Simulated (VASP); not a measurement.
ScBi, 2 atoms in the cell. The cell holds a slab with vacuum, 2 atoms: a = 4.867 Å, b = 4.776 Å, c = 24.600 Å, α = 90.00°, β = 90.00°, γ = 120.63°.  This cell differs from its parent crystal: uniaxial y strain -2.5%.

| Quantity | Value |
| --- | --- |
| Program | VASP 6.6.1 |
| Task | single point |
| Functional | PBE |
| Potentials or basis | VASP PAW PBE potentials, release 64 (Sc_sv, Bi_d) |
| Cutoff | 400 eV |
| k mesh | 6 × 6 × 1 |
| Occupations | fermi-dirac, width 0.02 eV |
| Spin | no spin polarisation |
| Dipole correction | yes |
| Further INCAR settings | ALGO = Normal; EDIFF = 1e-06; NBANDS = 20; NELMDL = -8 |

Potentials or basis: VASP PAW PBE potentials, release 64 (Sc_sv, Bi_d).

Launch:

```console
$ cat potpaw_PBE.64/Sc_sv/POTCAR potpaw_PBE.64/Bi_d/POTCAR > POTCAR
$ mpirun -np 1 vasp_std > vasp.out
```

Hardware: 1 thread of Intel Xeon 8481C (shared host).

**Question.** How long does it take, and how much memory?

**Answer.** Wall time 2.1 min on 1 thread of Intel Xeon 8481C (shared host), peak memory 0.45 GiB. Counts: scf iterations 25, k points 13.
